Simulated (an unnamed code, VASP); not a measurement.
## One calculation of BaTe, two programs

The input INCAR:

```
ALGO = Normal ; EDIFF = 1E-6
EDIFFG = -0.08 ; ENCUT = 600
GGA = PE ; IBRION = 2
ISIF = 3 ; ISMEAR = 0
LASPH = T ; LCHARG = F
LREAL = F ; LWAVE = F
NELM = 60 ; NSW = 36
PREC = Accurate ; SIGMA = 0.2
```

The input KPOINTS:

```
k-points
0
Gamma
  6 6 6
```

File POSCAR:

```
BaTe
1.0
   -2.3208057200      2.4456167200      3.4986449000
    2.3208057200     -2.4456167200      3.4986449000
    2.3208057200      2.4456167200     -3.4986449000
Ba Te
1 1
Direct
    0.8987844000      0.3987844000      0.5000000000
    0.5157467000      0.0157467000      0.5000000000
```

Input for the unnamed code:

```yaml
crystal:
  lattice:
    - [-2.32080572, 2.44561672, 3.4986449]
    - [2.32080572, -2.44561672, 3.4986449]
    - [2.32080572, 2.44561672, -3.4986449]
  atoms:
    - { symbol: Ba, position: [0.8987844, 0.3987844, 0.5] }
    - { symbol: Te, position: [0.5157467, 0.0157467, 0.5] }
basis:
  ecutwfc: 420
kpoints:
  mp_grid: { grid: [6, 6, 6] }
hamiltonian:
  xc: pbe
scf:
  occupations: { method: gaussian, width: 0.2 }
  lower_state_search: "off"
output:
  forces: true
  stress: true
  eigenvalues: true
relax:
  adjacent_minimum: "off"
  f_tol: 0.08
  max_steps: 16
  cell: { stress_tol: 0.8 }
```

Alike in both runs: task relaxation of cell and atoms; functional PBE; k mesh 6 × 6 × 6; occupations gaussian, width 0.2 eV; no spin polarisation.

```csv
,VASP,unnamed code
version,VASP 6.6.1,unnamed code
potentials or method,"VASP PAW PBE potentials, release 64 (Ba_sv, Te)","scalar-relativistic, plane waves, PAW"
plane-wave cutoff (eV),600,420
valence electrons in the cell,16,26
```

```csv
,VASP,unnamed code,unnamed code less VASP
"gap on the k mesh at the Fermi level, each at its own relaxed structure (eV)",1.58,1.65,+0.068
relaxed volume (Å³/atom),44.53,44.11,-0.419
relaxed length of the cell vector where the two differ most in proportion (Å),5.016,4.998,-0.0183
```

VASP's potentials hold 16 valence electrons a cell and the unnamed code's 26, so a difference there can come from the potentials and not from the codes.

Neither program's run includes spin-orbit coupling.

Time and hardware:

|  | unnamed code | VASP |
| --- | --- | --- |
| wall time | 49 s | not given |
| run on | 1 thread | 1 core |
| processor | Intel Xeon Platinum 8259CL (Skylake/Cascade Lake) | Intel Xeon 6975P-C (Granite Rapids) |
| launch command | `dft run input.yaml --threads 1 --pin off --max-ram 2560MiB --backend cpu --events-out ev --progress --plain --runs-dir out` | `mpirun -np 1 vasp_std > vasp.out` |

Each run was timed once on a host shared with other jobs, which can slow it. The unnamed code's time covers its whole relaxation, of 6 steps. The unnamed code was a development build.
